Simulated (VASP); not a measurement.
# BeAl2 (P6/mmm) in VASP: further runs

BeAl2 is run at these levels: PBE; tasks: single point, relaxation of cell and atoms.

Program: VASP 6.6.1. These are calculated values, not measurements. Logs are shortened: lines on timing, memory, paths and dates and some standing lists are left out, and cuts for length are marked.

### 1 The cell of the first run

It takes space group P6/mmm (No. 191, hexagonal). Conventional cell: a = 4.464 Å, b = 4.464 Å, c = 2.620 Å, α = 90.00°, β = 90.00°, γ = 120.00°. Within 3.5 Å of Be (site symmetry 6/mmm) lie 2 Be at 2.62 Å and 12 Al at 2.89 Å. Within 3.4 Å of Al (site symmetry -6m2) lie 5 Al at 2.58 to 2.62 Å and 6 Be at 2.89 Å.

### 2 Single point, PBE

INCAR

```
  PREC = Accurate
  ENCUT = 600
  EDIFF = 1E-6
  ISMEAR = -1
  SIGMA = 0.1
  LREAL = F
  LASPH = T
  NELM = 120
  ALGO = Normal
  ISIF = 2
  LWAVE = F
  LCHARG = F
  GGA = PE
  NBANDS = 11
  GGA_COMPAT = F
```

KPOINTS

```
regular mesh
0
Gamma
  6 6 8
```

POSCAR

```
BeAl2
1.0
    4.4641461009      0.0000000000      0.0000000000
   -2.2320730504      3.8660639296      0.0000000000
    0.0000000000      0.0000000000      2.6197173558
Be Al
1 2
Direct
    0.0000000000      0.0000000000      0.0000000000
    0.3333333333      0.6666666667      0.5000000000
    0.6666666667      0.3333333333      0.5000000000
```

Potentials or basis: VASP PAW PBE potentials, release 64 (Be, Al).

On the command line:

```sh
$ cat potpaw_PBE.64/Be/POTCAR potpaw_PBE.64/Al/POTCAR > POTCAR
$ mpirun -np 1 vasp_std > vasp.out
```

OUTCAR:

```text
PREC = Accurate
   ENCUT = 600
   EDIFF = 1E-6
   ISMEAR = -1
   LREAL = F
   LASPH = T
   NELM = 120
   ISIF = 2
   GGA = PE

 ion  position               nearest neighbor table
   1  0.000  0.000  0.000-
   2  0.333  0.667  0.500-   3 2.58   3 2.58   3 2.58
   3  0.667  0.333  0.500-   2 2.58   2 2.58   2 2.58

  LATTYP: Found a hexagonal cell.
 ALAT       =     4.4641461009
 C/A-ratio  =     0.5868350400

  Lattice vectors:

 A1 = (   4.4641461009,   0.0000000000,   0.0000000000)
 A2 = (  -2.2320730504,   3.8660639296,   0.0000000000)
 A3 = (   0.0000000000,   0.0000000000,   2.6197173558)

Analysis of symmetry for initial positions (statically):
=====================================================================
 Subroutine PRICEL returns:
 Original cell was already a primitive cell.

 Routine SETGRP: Setting up the symmetry group for a
 hexagonal supercell.

 Subroutine GETGRP returns: Found 24 space group operations
 (whereof 24 operations were pure point group operations)
 out of a pool of 24 trial point group operations.

The static configuration has the point symmetry D_6h.

Analysis of symmetry for dynamics (positions and initial velocities):
=====================================================================
 Subroutine PRICEL returns:
 Original cell was already a primitive cell.

 Routine SETGRP: Setting up the symmetry group for a
 hexagonal supercell.

 Subroutine GETGRP returns: Found 24 space group operations
 (whereof 24 operations were pure point group operations)
 out of a pool of 24 trial point group operations.

The dynamic configuration has the point symmetry D_6h.

 Subroutine INISYM returns: Found 24 space group operations
 (whereof 24 operations are pure point group operations),
 and found     1 'primitive' translations

----------------------------------------------------------------------------------------

                                     Primitive cell

  volume of cell :      45.2128

  direct lattice vectors                    reciprocal lattice vectors
     4.464146101  0.000000000  0.000000000     0.224007005  0.129330505  0.000000000
    -2.232073050  3.866063930  0.000000000     0.000000000  0.258661010  0.000000000
     0.000000000  0.000000000  2.619717356     0.000000000  0.000000000  0.381720569

  length of vectors
     4.464146101  4.464146101  2.619717356     0.258661010  0.258661010  0.381720569

  position of ions in fractional coordinates (direct lattice)
     0.000000000  0.000000000  0.000000000
     0.333333333  0.666666667  0.500000000
     0.666666667  0.333333333  0.500000000

  ion indices of the primitive-cell ions
   primitive index   ion index
                 1           1
                 2           2
                 3           3

----------------------------------------------------------------------------------------

 KPOINTS: regular mesh

Automatic generation of k-mesh.
 Grid dimensions read from file:
 generate k-points for:    6    6    8

 Generating k-lattice:

  Cartesian coordinates                     Fractional coordinates (reciprocal lattice)
     0.037334501  0.021555084  0.000000000     0.166666667  0.000000000  0.000000000
     0.000000000  0.043110168  0.000000000     0.000000000  0.166666667  0.000000000
     0.000000000  0.000000000  0.047715071     0.000000000  0.000000000  0.125000000

  Length of vectors
     0.043110168  0.043110168  0.047715071

  Shift w.r.t. Gamma in fractional coordinates (k-lattice)
     0.000000000  0.000000000  0.000000000

 Subroutine IBZKPT returns following result:
 ===========================================

 Found     35 irreducible k-points:

 Following reciprocal coordinates:
            Coordinates               Weight
  0.000000  0.000000  0.000000      1.000000
  0.166667 -0.000000  0.000000      6.000000
  0.333333  0.000000  0.000000      6.000000
  0.500000  0.000000  0.000000      3.000000
  0.166667  0.166667  0.000000      6.000000
  0.333333  0.166667  0.000000     12.000000
[... 16 lines left out ...]
  0.166667 -0.000000  0.375000     12.000000
  0.333333  0.000000  0.375000     12.000000
 [... further k-points ...]
   k-points           NKPTS =     35   k-points in BZ     NKDIM =     35   number of bands    NBANDS=     11
   number of dos      NEDOS =    301   number of ions     NIONS =      3
   total plane-waves  NPLWV =  31104
   dimension x,y,z NGX =    36 NGY =   36 NGZ =   24
   dimension x,y,z NGXF=    72 NGYF=   72 NGZF=   48
   ions per type =               1   2
   NGX,Y,Z   is equivalent  to a cutoff of  13.41, 13.41, 15.23 a.u.
   NGXF,Y,Z  is equivalent  to a cutoff of  26.81, 26.81, 30.46 a.u.
 SYSTEM =  unknown system
   PREC   = accura    normal or accurate (medium, high low for compatibility)
   ISTART =      0    job   : 0-new  1-cont  2-samecut
   ICHARG =      2    charge: 1-file 2-atom 10-const
   ISPIN  =      1    spin polarized calculation?
   LNONCOLLINEAR =      F non collinear calculations
   LSORBIT =      F    spin-orbit coupling
   LASPH  =      T    aspherical Exc in radial PAW
   ENCUT  =  600.0 eV  44.10 Ry    6.64 a.u.   8.92  8.92  5.23*2*pi/ulx,y,z
   NELM   =    120;   NELMIN=  2; NELMDL= -5     # of ELM steps
   EDIFF  = 0.1E-05   stopping-criterion for ELM
   LREAL  =      F    real-space projection
   EDIFFG = 0.1E-04   stopping-criterion for IOM
   NSW    =      0    number of steps for IOM
   IBRION =     -1    ionic relax: 0-MD 1-quasi-New 2-CG
   NFREE  =      0    steps in history (QN), initial steepest desc. (CG)
   ISIF   =      2    stress and relaxation
   ISYM   =      2    0-nonsym 1-usesym 2-fastsym
   POTIM  = 0.5000    time-step for ionic-motion
   TEBEG  =    0.0;   TEEND  =   0.0 temperature during run
   PSTRESS=    0.0 pullay stress
   NELECT =       8.0000    total number of electrons
   NUPDOWN=      -1.0000    fix difference up-down
   EMIN   =  10.00;   EMAX   =-10.00  energy-range for DOS
   EFERMI =   0.00;   METHOD = LEGACY
   ISMEAR =    -1;   SIGMA  =   0.10  broadening in eV -4-tet -1-fermi 0-gaus
   EFERMI_NEDOS =   21; number of points for ismear=-14 and -15
   IALGO  =     38    algorithm
   IMIX   =      4    mixing-type and parameters
     AMIX     =   0.40;   BMIX     =  1.00
     AMIX_MAG =   1.60;   BMIX_MAG =  1.00
  volume/ion in A,a.u.               =      15.07       101.70
  Fermi-wavevector in a.u.,A,eV,Ry     =   0.919075  1.736800 11.492821  0.844699
  Thomas-Fermi vector in A             =   2.044228
   LORBIT       =      0    0 simple, 1 ext, 2 COOP (PROOUT), +10 PAW based schemes
   GGA     = PE    functional components
   LHFCALC =     F    Hartree Fock is set to
   AEXX    =    0.0000 exact exchange contribution
   IVDW    =     0    specifies the selected vdW correction
   LEPSILON=     F    determine dielectric tensor
   LRPA    =     F    only Hartree local field effects (RPA)
 non-spin polarized calculation
  energy-cutoff  :      600.00
  volume of cell :       45.21
 maximum number of plane-waves:      1530
 NGX is ok and might be reduce to    36

 number of electron       8.0000000 magnetization

 Free energy of the ion-electron system (eV)
  ---------------------------------------------------
  ext. energy  EPLUGINS =         0.00000000
  ---------------------------------------------------
  free energy    TOTEN  =        -9.89121032 eV

  energy without entropy =       -9.85094364  energy(sigma->0) =       -9.87107698

 E-fermi :   6.8518     XC(G=0):  -9.9374

 val. band max:        6.8233053663   @ k =   0.3333   0.1667   0.5000
 cond. band min:       6.9299906329   @ k =   0.1667  -0.0000   0.0000
 fundamental gap:      0.1066852665
 Fermi energy:         6.8517557686

 k-point     1 :       0.0000    0.0000    0.0000
  band No.  band energies     occupation
      1      -3.7760      2.00000
      2       5.0477      2.00000
      3       5.0477      2.00000
      4       5.2246      2.00000
      5       5.2246      2.00000
      6       5.8372      1.99992
      7       7.3058      0.02111
      8      14.9616      0.00000
      9      16.4052      0.00000
     10      20.1604      0.00000
     11      20.1732      0.00000

 k-point     2 :       0.1667   -0.0000    0.0000
  band No.  band energies     occupation
      1      -3.5189      2.00000
      2       2.6719      2.00000
      3       3.8483      2.00000
      4       4.7901      2.00000
      5       6.9300      0.62763
      6       7.7938      0.00016
      7       9.0275      0.00000
      8      15.1568      0.00000
      9      16.3586      0.00000
     10      18.6653      0.00000
     11      18.7057      0.00000

 k-point     3 :       0.3333    0.0000    0.0000
  band No.  band energies     occupation
      1      -2.7600      2.00000
      2       0.4383      2.00000
      3       3.0772      2.00000
      4       4.1463      2.00000
      5       9.1947      0.00000
      6       9.8883      0.00000
      7      12.2468      0.00000
      8      15.1745      0.00000
      9      15.4333      0.00000
     10      15.6829      0.00000
     11      17.5060      0.00000

 k-point     4 :       0.5000    0.0000    0.0000
  band No.  band energies     occupation
      1      -1.8186      2.00000
      2      -1.0009      2.00000
      3       2.8198      2.00000
      4       3.9187      2.00000
      5      11.3019      0.00000
      6      11.8851      0.00000
      7      12.6657      0.00000
      8      12.9072      0.00000
      9      15.2111      0.00000
     10      16.1090      0.00000
     11      17.2314      0.00000

 k-point     5 :       0.1667    0.1667    0.0000
  band No.  band energies     occupation
      1      -3.0092      2.00000
      2       1.4017      2.00000
      3       2.0650      2.00000
      4       6.2213      1.99635
      5       6.5565      1.90075
      6      10.5799      0.00000
      7      10.8961      0.00000
      8      15.0910      0.00000
      9      15.5222      0.00000
     10      16.9970      0.00000
     11      18.1718      0.00000
[... 211 lines left out ...]
 k-point    21 :       0.3333    0.3333    0.2500
  band No.  band energies     occupation
      1       0.3138      2.00000
      2       0.3138      2.00000
      3       1.3808      2.00000
      4       9.5019      0.00000
      5       9.5806      0.00000
      6       9.5806      0.00000
      7      10.5968      0.00000
      8      10.5968      0.00000
      9      10.9660      0.00000
     10      17.0695      0.00000
     11      17.0695      0.00000

 k-point    22 :       0.0000    0.0000    0.3750
  band No.  band energies     occupation
      1      -0.8886      2.00000
      2       4.0884      2.00000
      3       7.7260      0.00032
      4       7.7260      0.00032
      5       8.0906      0.00001
      6       8.0906      0.00001
      7       8.3069      0.00000
      8       9.4119      0.00000
      9      13.1482      0.00000
     10      13.1483      0.00000
     11      13.3182      0.00000

 k-point    23 :       0.1667   -0.0000    0.3750
  band No.  band energies     occupation
      1      -0.6321      2.00000
      2       4.2643      2.00000
      3       5.5428      2.00000
      4       6.6543      1.75609
      5       7.5013      0.00302
      6       9.5347      0.00000
      7       9.5576      0.00000
      8      10.2033      0.00000
      9      12.1276      0.00000
     10      12.3685      0.00000
     11      13.1861      0.00000

 k-point    24 :       0.3333    0.0000    0.3750
  band No.  band energies     occupation
      1       0.1287      2.00000
      2       3.1890      2.00000
      3       5.0819      2.00000
      4       5.9016      1.99985
      5       6.8093      1.20901
      6       8.4040      0.00000
      7      10.5169      0.00000
      8      10.6822      0.00000
      9      12.6445      0.00000
     10      13.3206      0.00000
     11      15.4999      0.00000

 [... further k-points ...]

------------------------ aborting loop because EDIFF is reached ----------------------------------------

  FORCE on cell =-STRESS in cart. coord.  units (eV):
  Direction    XX          YY          ZZ          XY          YZ          ZX
  --------------------------------------------------------------------------------------
  -------------------------------------------------------------------------------------
  Total        0.0006694      0.0006694     -0.0014080      0.0000000      0.0000000      0.0000000
  in kB        0.0237209      0.0237209     -0.0498930      0.0000000      0.0000000      0.0000000
  external PRESSURE =      -0.0008171 kB  Pullay stress =       0.0000000 kB

 VOLUME and BASIS-vectors are now :
 -----------------------------------------------------------------------------
  energy-cutoff  :      600.00
  volume of cell :       45.21
      direct lattice vectors                 reciprocal lattice vectors
     4.464146101  0.000000000  0.000000000     0.224007005  0.129330505  0.000000000
    -2.232073050  3.866063930  0.000000000     0.000000000  0.258661010  0.000000000
     0.000000000  0.000000000  2.619717356     0.000000000  0.000000000  0.381720569

 POSITION                                       TOTAL-FORCE (eV/Angst)
 -----------------------------------------------------------------------------------
      0.00000      0.00000      0.00000         0.000000      0.000000      0.000000
     -0.00000      2.57738      1.30986         0.000000      0.000000     -0.000000
      2.23207      1.28869      1.30986        -0.000000      0.000000      0.000000
 -----------------------------------------------------------------------------------
    total drift:                               -0.000000      0.000000      0.000000

  FREE ENERGIE OF THE ION-ELECTRON SYSTEM (eV)
  ---------------------------------------------------
  free  energy   TOTEN  =        -9.8912103168 eV

  energy  without entropy=       -9.8509436369  energy(sigma->0) =       -9.87107698
```

Run time: 9.8 s. Hardware: 1 thread of Intel Xeon 8481C, shared host; peak memory 0.18 GiB.

Results:

```
Free energy            : -9.8912 eV
Pressure               : 0.0 GPa
Band gap on the k mesh : zero (bands 4 and 5 overlap by 5.10 eV)
```

### 3 Relaxation of cell and atoms, PBE

INCAR

```
SYSTEM = BeAl2
PREC = Accurate
ENCUT = 600
EDIFF = 1E-7
ISMEAR = -1
SIGMA = 0.1
LREAL = .FALSE.
LASPH = .TRUE.
NELM = 120
ALGO = Normal
ISIF = 3
LWAVE = .FALSE.
LCHARG = .FALSE.
GGA = PE
IBRION = 2
NSW = 60
EDIFFG = -0.02
GGA_COMPAT = .FALSE.
NELMIN = 4
```

KPOINTS

```
Automatic mesh
0
G
  6 6 8
  0 0 0
```

POSCAR

```
BeAl2
1.0
    4.4119334035      0.0000000000      0.0000000000
   -2.2059667018      3.8208464073      0.0000000000
    0.0000000000      0.0000000000      2.6799921180
Be Al
1 2
Direct
    0.0000000000      0.0000000000      0.0000000000
    0.3333333333      0.6666666667      0.5000000000
    0.6666666667      0.3333333333      0.5000000000
```

Potentials or basis: VASP PAW PBE potentials, release 64 (Be, Al).

On the command line:

```sh
$ cat potpaw_PBE.64/Be/POTCAR potpaw_PBE.64/Al/POTCAR > POTCAR
$ mpirun -np 1 vasp_std > vasp.out
```

Run time: 22 s. Hardware: 1 thread of Intel Xeon 8481C, shared host; peak memory 0.17 GiB.

It converged, with:

```
Free energy                           : -9.8912 eV
Relaxed volume                        : 15.06 Å³/atom
Relaxed cell                          : a = 4.464 Å, b = 4.464 Å, c = 2.619 Å, α = 90.00°, β = 90.00°, γ = 120.00°
Space group after relaxing (to 0.1 Å) : P6/mmm (No. 191)
Energy gained by relaxing             : 7.2 meV/atom
Ionic steps                           : 3
Pressure after relaxing               : 0.0 GPa
Band gap on the k mesh                : zero (bands 4 and 5 overlap by 5.09 eV)
```

Step by step:
```csv
step,energy change (eV),largest force (eV/Å),pressure (GPa),volume (Å³)
1,0.0000,0.0000,0.04,45.18
2,-0.0213,0.0000,0.02,45.19
3,-0.0217,0.0000,0.04,45.19
```

Final structure:
```xyz
3
Lattice="4.4636 0.0000 0.0000 -2.2318 3.8656 0.0000 0.0000 0.0000 2.6190" Properties=species:S:1:pos:R:3 pbc="T T T"
Be   -2.2318    3.8656    0.0000
Al    0.0000    2.5771    1.3095
Al    2.2318    1.2885    1.3095
```

Levels at points of the mesh, in eV from the Fermi level:
```csv
k point,band 2,band 3,band 4,band 5,band 6,band 7
"(0.00, 0.00, 0.00)",-1.81,-1.81,-1.63,-1.63,-1.01,0.45
"(0.50, 0.00, 0.00)",-7.86,-4.03,-2.93,4.45,5.03,5.81
"(0.00, 0.00, 0.50)",-5.22,2.24,2.24,2.28,2.94,2.94
"(0.50, 0.00, 0.50)",-3.58,-3.23,-2.44,0.82,1.13,1.60
```

### 4 Single point, PBE

This run uses another cell than the first one, of 14.84 Å³/atom.

INCAR

```
PREC = Accurate
ENCUT = 600
EDIFF = 1E-6
ISMEAR = -1
SIGMA = 0.1
LREAL = F
LASPH = T
NELM = 120
ALGO = Normal
ISIF = 2
LWAVE = F
LCHARG = F
GGA = PE
NBANDS = 11
GGA_COMPAT = F
```

KPOINTS

```
Automatic mesh
0
Gamma
  6 6 9
```

POSCAR

```
BeAl2
1.0
    4.4417128273      0.0000000000      0.0000000000
   -2.2208564137      3.8466361448      0.0000000000
    0.0000000000      0.0000000000      2.6065527248
Be Al
1 2
Direct
    0.0000000000      0.0000000000      0.0000000000
    0.3333333333      0.6666666667      0.5000000000
    0.6666666667      0.3333333333      0.5000000000
```

On the command line:

```sh
$ cat potpaw_PBE.64/Be/POTCAR potpaw_PBE.64/Al/POTCAR > POTCAR
$ mpirun -np 1 vasp_std > vasp.out
```

Run time: 9.4 s. Hardware: 1 thread of Intel Xeon 8481C, shared host; peak memory 0.18 GiB.

The run converged. Its results:

| Property | Result |
| --- | --- |
| Free energy | -9.8723 eV |
| Pressure | 1.2 GPa |
| Band gap on the k mesh | zero (bands 4 and 5 overlap by 4.19 eV) |

Stress tensor (GPa, compression positive):
```
1.37 0.00 0.00
0.00 1.37 0.00
0.00 0.00 0.80
```

Levels at points of the mesh, in eV from the Fermi level:
```csv
k point,band 1,band 2,band 3,band 4,band 5,band 6,band 7,band 8
"(0.00, 0.00, 0.00)",-10.74,-1.85,-1.85,-1.67,-1.67,-0.98,0.49,8.20
"(0.50, 0.00, 0.00)",-8.76,-7.94,-4.10,-2.95,4.46,5.09,5.89,6.09
```

### 5 The runs side by side

| task | cell | k mesh | gap on the mesh (eV) | pressure (GPa) |
| --- | --- | --- | --- | --- |
| single point | a = 4.464, b = 4.464, c = 2.620 Å, angles 90.0, 90.0, 120.0°, 3 atoms | 6 × 6 × 8 | none | 0.0 |
| relaxation of cell and atoms | relaxed from a = 4.412, b = 4.412, c = 2.680 Å, angles 90.0, 90.0, 120.0°, 3 atoms | 6 × 6 × 8 | none | 0.0 |
| single point | a = 4.442, b = 4.442, c = 2.607 Å, angles 90.0, 90.0, 120.0°, 3 atoms | 6 × 6 × 9 | none | 1.2 |

Alike in all rows: level PBE; potentials or basis VASP PAW PBE potentials, release 64 (Be, Al); no spin polarisation; cutoff (eV) 600; smearing fermi-dirac 0.1 eV.

Absolute energies hang on the potentials; compare differences alone.

The gap in the log of VASP goes by the Fermi energy; the results here count the filled bands.